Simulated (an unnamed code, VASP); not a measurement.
# One calculation of YN, two programs

```xyz
2
Lattice="0.0000 2.4385 2.4385 2.4385 0.0000 2.4385 2.4385 2.4385 0.0000" Properties=species:S:1:pos:R:3 pbc="T T T"
Y     0.0000    0.0000    0.0000
N     2.4385    2.4385    2.4385
```

Alike in both runs: functional PBEsol; k mesh 7 × 7 × 7; occupations fermi-dirac, width 0.05 eV; no spin polarisation.

```csv
,VASP,unnamed code
version,VASP 6.6.1,unnamed code
potentials or method,"VASP PAW PBE potentials, release 64 (Y_sv, N), cutoff 600 eV","all-electron LAPW, scalar-relativistic"
task,single point,band structure
```

|  | VASP | unnamed code | unnamed code less VASP |
| --- | --- | --- | --- |
| gap on the k mesh at the Fermi level (eV) | 0.19 | 0.19 | +0.002 |
| least direct gap on the mesh (eV) | 0.61 | 0.61 | +0.002 |
| pressure (GPa) | -2.2 | -2.0 | +0.23 |

VASP's potentials were made for PBE, not for PBEsol. The unnamed code ran all-electron here, and VASP with PAW potentials.

Time and hardware:

- unnamed code: 7 s of wall time on 1 thread of an Arm Neoverse V1, started by `dft run input.yaml --threads 1 --pin off --max-ram 3072MiB --backend cpu --events-out ev --progress --plain --runs-dir out`.

Each time is that of a single run on a host shared with other jobs, which can slow it. A time includes anything else that the run computed. The unnamed code was a development build.
